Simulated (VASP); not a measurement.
A run of VASP 6.6.1:

Contents of INCAR:

```
PREC     = Accurate       # precision mode
ENCUT    = 500            # plane-wave cutoff, eV
EDIFF    = 1E-6           # SCF threshold, eV
ISMEAR   = 0              # smearing method
SIGMA    = 0.03           # smearing width, eV
LREAL    = False          # projectors in reciprocal space
LASPH    = True           # aspherical terms in the spheres
NELM     = 120            # most SCF steps
ALGO     = Normal         # electronic algorithm
ISIF     = 2              # what is computed and relaxed
LWAVE    = False          # write WAVECAR
LCHARG   = False          # write CHGCAR
GGA      = PE             # functional
NBANDS   = 15             # bands
GGA_COMPAT= False
```

KPOINTS

```
regular mesh
0
Gamma
  10 10 10
```

The input POSCAR:

```
CaH4
1.0
   -1.6726303511      1.6726303511      2.7579849413
    1.6726303511     -1.6726303511      2.7579849413
    1.6726303511      1.6726303511     -2.7579849413
Ca H
1 4
Direct
    0.0000000000      0.0000000000      0.0000000000
    0.7500000000      0.2500000000      0.5000000000
    0.2500000000      0.7500000000      0.5000000000
    0.3776259385      0.3776259385      0.0000000000
    0.6223740615      0.6223740615      0.0000000000
```

Potentials or basis: VASP PAW PBE potentials, release 64 (Ca_sv, H).

Run with:

```console
$ cat potpaw_PBE.64/Ca_sv/POTCAR potpaw_PBE.64/H/POTCAR > POTCAR
$ mpirun -np 1 vasp_std > vasp.out
```

Hardware: 1 thread of Intel Xeon 8481C (shared host).

Problem. How long does it take, and how much memory?

Solution. It took 54 s on 1 thread of Intel Xeon 8481C, with other jobs on the host, peak memory 0.19 GiB. Counts: scf iterations 12, k points 102.
